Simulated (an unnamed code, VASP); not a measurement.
**ZnSe3: VASP beside the unnamed code**

INCAR

```
SYSTEM = ZnSe3
PREC = Accurate
ENCUT = 500
EDIFF = 1E-7
ISMEAR = 0
SIGMA = 0.1
LREAL = .FALSE.
LASPH = .TRUE.
NELM = 120
ALGO = Normal
ISIF = 3
LWAVE = .FALSE.
LCHARG = .FALSE.
GGA = PE
IBRION = 2
NSW = 100
EDIFFG = -0.01
GGA_COMPAT = .FALSE.
NELMIN = 4
```

KPOINTS

```
Automatic mesh
0
G
  10 10 12
  0 0 0
```

POSCAR

```
ZnSe3
1.0
    2.6496711494     -5.1117801699      0.0000000000
    2.6496711494      5.1117801699      0.0000000000
    0.0000000000      0.0000000000      3.7263223694
Zn Se
1 3
Direct
    0.5000000000      0.5000000000      0.5000000000
    0.2526157371      0.7473842629      0.5000000000
    0.7473842629      0.2526157371      0.5000000000
    0.0000000000      0.0000000000      0.5000000000
```

Input for the unnamed code:

```yaml
crystal:
  lattice:
    - [2.6496711494, -5.1117801699, 0.0]
    - [2.6496711494, 5.1117801699, 0.0]
    - [0.0, 0.0, 3.7263223694]
  atoms:
    - { symbol: Zn, position: [0.5, 0.5, 0.5] }
    - { symbol: Se, position: [0.2526157371, 0.7473842629, 0.5] }
    - { symbol: Se, position: [0.7473842629, 0.2526157371, 0.5] }
    - { symbol: Se, position: [0.0, 0.0, 0.5] }
basis:
  ecutwfc: 420
kpoints:
  mp_grid: { grid: [10, 10, 12] }
hamiltonian:
  xc: pbe
scf:
  occupations: { method: gaussian, width: 0.1 }
output:
  forces: true
  stress: true
  eigenvalues: true
relax:
  adjacent_minimum: "off"
  f_tol: 0.01
  max_steps: 80
  cell: { stress_tol: 0.05 }
```

Alike in both runs: task relaxation of cell and atoms; functional PBE; k mesh 10 × 10 × 12; occupations gaussian, width 0.1 eV; no spin polarisation.

|  | VASP | unnamed code |
| --- | --- | --- |
| version | VASP 6.6.1 | unnamed code |
| potentials or method | VASP PAW PBE potentials, release 64 (Zn, Se) | scalar-relativistic, plane waves, PAW |
| plane-wave cutoff (eV) | 500 | 420 |
| valence electrons in the cell | 30 | 60 |

VASP gave:

| Item | Value |
| --- | --- |
| gap on the k mesh at the Fermi level, each at its own relaxed structure (eV) | none |
| relaxed volume (Å³/atom) | 25.10 |
| relaxed length of the cell vector where the two differ most in proportion (Å) | 3.712 |

Task: Which values does the unnamed code return?

Result: gap on the k mesh at the Fermi level, each at its own relaxed structure (eV): none; relaxed volume (Å³/atom): 25.10; relaxed length of the cell vector where the two differ most in proportion (Å): 3.717.

A gap of «none» marks a metal or a gap that the smearing closes. VASP's potentials hold 30 valence electrons a cell and the unnamed code's 60, so a difference there can come from the potentials and not from the codes.

Run times:

- unnamed code: 238 s of wall time on 1 thread of an Intel Xeon Platinum 8488C (Sapphire Rapids), started by `dft run input.yaml --threads 1 --pin off --max-ram 2560MiB --backend cpu --events-out ev --progress --plain --runs-dir out`.

Each time is that of a single run on a shared host, so it is rough. The unnamed code's time covers its whole relaxation, of 8 steps. The unnamed code was a development build. These times show the scale of the cost.
